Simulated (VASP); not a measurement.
RbCl, 2 atoms in the cell. The structure is cubic, space group Fm-3m (No. 225). Conventional cell: a = 6.460 Å, b = 6.460 Å, c = 6.460 Å, α = 90.00°, β = 90.00°, γ = 90.00°. Within 4.2 Å of Rb (site symmetry m-3m) lie 6 Cl at 3.23 Å. Cl (site symmetry m-3m) has 6 Rb at 3.23 Å within 4.2 Å.  This cell differs from its parent crystal: volume scaled by 0.96.

```yaml
Program: VASP 6.6.1
Task: single point
Functional: LDA
Potentials_or_basis: VASP PAW LDA potentials, release 64 (Rb_sv, Cl)
Cutoff: 500 eV
k_mesh: 7 × 7 × 7
Occupations: fermi-dirac, width 0.05 eV
Spin: no spin polarisation
Dipole_correction: no
Further_INCAR_settings: ALGO = Normal; EDIFF = 1e-06; NBANDS = 15
```

Potentials or basis: VASP PAW LDA potentials, release 64 (Rb_sv, Cl).

Command:

```console
$ cat potpaw_LDA.64/Rb_sv/POTCAR potpaw_LDA.64/Cl/POTCAR > POTCAR
$ mpirun -np 1 vasp_std > vasp.out
```

Hardware: 1 thread of Intel(R) Xeon(R) 6975P-C (Granite Rapids), with other jobs on the host.

Question: How long does it take, and how much memory?

Answer: Run time: 9.9 s on 1 thread of Intel(R) Xeon(R) 6975P-C (Granite Rapids) (shared host), peak memory 0.17 GiB. Counts: scf iterations 12, k points 20.
